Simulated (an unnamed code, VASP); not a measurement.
## One calculation of KAl, two programs

INCAR

```
SYSTEM = KAl
ALGO     = Normal         ! electronic algorithm
EDIFF    = 1E-7           ! SCF threshold, eV
EDIFFG   = -0.01          ! ionic threshold
ENCUT    = 600            ! plane-wave cutoff, eV
GGA      = PE             ! functional
IBRION   = 2              ! ionic algorithm
ISIF     = 3              ! what is computed and relaxed
ISMEAR   = 0              ! smearing method
LASPH    = .TRUE.         ! aspherical terms in the spheres
LCHARG   = .FALSE.        ! write CHGCAR
LREAL    = .FALSE.        ! projectors in reciprocal space
LWAVE    = .FALSE.        ! write WAVECAR
NELM     = 80             ! most SCF steps
NSW      = 100            ! ionic steps
PREC     = Accurate       ! precision mode
SIGMA    = 0.1            ! smearing width, eV
```

The input KPOINTS:

```
k-points
0
G
  14 14 14
  0 0 0
```

Contents of POSCAR:

```
KAl
1.0
    4.1147115314      0.0000000000      0.0000000000
    0.0000000000      4.1147115314      0.0000000000
    0.0000000000      0.0000000000      4.1147115314
K Al
1 1
Direct
    0.5000000000      0.5000000000      0.5000000000
    0.0000000000      0.0000000000      0.0000000000
```

Input for the unnamed code:

```yaml
crystal:
  lattice:
    - [4.1147115314, 0.0, 0.0]
    - [0.0, 4.1147115314, 0.0]
    - [0.0, 0.0, 4.1147115314]
  atoms:
    - { symbol: K, position: [0.5, 0.5, 0.5] }
    - { symbol: Al, position: [0.0, 0.0, 0.0] }
basis:
  ecutwfc: 420
kpoints:
  mp_grid: { grid: [14, 14, 14] }
hamiltonian:
  xc: pbe
scf:
  occupations: { method: gaussian, width: 0.1 }
output:
  forces: true
  stress: true
  eigenvalues: true
relax:
  adjacent_minimum: "off"
  f_tol: 0.01
  max_steps: 80
  cell: { stress_tol: 0.05 }
```

Change from the starting cell: species swapped into the TmIr type (Pm-3m, No. 221).

Alike in both runs: task relaxation of cell and atoms; functional PBE; k mesh 14 × 14 × 14; occupations gaussian, width 0.1 eV; no spin polarisation.

|  | VASP | unnamed code |
| --- | --- | --- |
| version | VASP 6.6.1 | unnamed code |
| potentials or method | VASP PAW PBE potentials, release 64 (K_sv, Al) | scalar-relativistic, plane waves, PAW |
| plane-wave cutoff (eV) | 600 | 420 |
| valence electrons in the cell | 12 | 12 |

```tsv
	VASP	unnamed code	unnamed code less VASP
gap on the k mesh at the Fermi level, each at its own relaxed structure (eV)	none	none	-
relaxed volume (Å³/atom)	35.17	35.11	-0.067
relaxed length of the cell vector where the two differ most in proportion (Å)	4.128	4.125	-0.0026
```

A gap of «none» marks a metal or a gap that the smearing closes.

Time and hardware:

|  | unnamed code | VASP |
| --- | --- | --- |
| wall time | 8.6 s | not given |
| run on | 1 thread | 1 core |
| processor | AMD EPYC 9R45 (Zen 5) | Intel Xeon Platinum 8488C (Sapphire Rapids) |
| launch command | `dft run input.yaml --threads 1 --pin off --max-ram 2048MiB --backend cpu --events-out ev --progress --plain --runs-dir out` | `mpirun -np 1 vasp_std > vasp.out` |

Each time is that of a single run on a host shared with other jobs, which can slow it. The unnamed code's time covers its whole relaxation, of 4 steps. The unnamed code was a development build. These times show the scale of the cost.
